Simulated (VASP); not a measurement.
CsSnI3, 5 atoms in the cell. The structure is cubic, space group Pm-3m (No. 221). The conventional cell has a = 6.241 Å, b = 6.241 Å, c = 6.241 Å, α = 90.00°, β = 90.00°, γ = 90.00°. Within 5.8 Å of Cs (site symmetry m-3m) lie 12 I at 4.41 Å and 8 Sn at 5.41 Å. Within 4.1 Å of Sn (site symmetry m-3m) lie 6 I at 3.12 Å. Within 4.1 Å of I (site symmetry 4/mmm) lie 2 Sn at 3.12 Å. 

```yaml
Program: VASP 6.6.1
Task: single point
Functional: HSE06
Potentials_or_basis: VASP PAW PBE potentials, release 64 (Cs_sv, Sn_d, I)
Cutoff: 520 eV
k_mesh: 2 × 2 × 2
Occupations: gaussian, width 0.01 eV
Spin: no spin polarisation
Dipole_correction: no
Grid_for_exact_exchange_PRECFOCK: Fast
Further_INCAR_settings: ALGO = Normal; EDIFF = 1e-06; NBANDS = 30
Share_of_exact_exchange: 0.25
Screening_parameter: 0.2079 1/Å
```

Potentials or basis: VASP PAW PBE potentials, release 64 (Cs_sv, Sn_d, I).

Command:

```bash
$ cat potpaw_PBE.64/Cs_sv/POTCAR potpaw_PBE.64/Sn_d/POTCAR potpaw_PBE.64/I/POTCAR > POTCAR
$ cp INCAR.step1 INCAR
$ mpirun -np 1 vasp_std > vasp.out
$ cp INCAR.step2 INCAR
$ mpirun -np 1 vasp_std > vasp.out
```

Hardware: 1 thread of Intel(R) Xeon(R) 6975P-C (Granite Rapids), with other jobs on the host.

**Question.** Estimate the wall time of this run.

**Answer.** Run time: 3 min on 1 thread of Intel(R) Xeon(R) 6975P-C (Granite Rapids) (shared host), peak memory 0.45 GiB. Counts: k points 4.
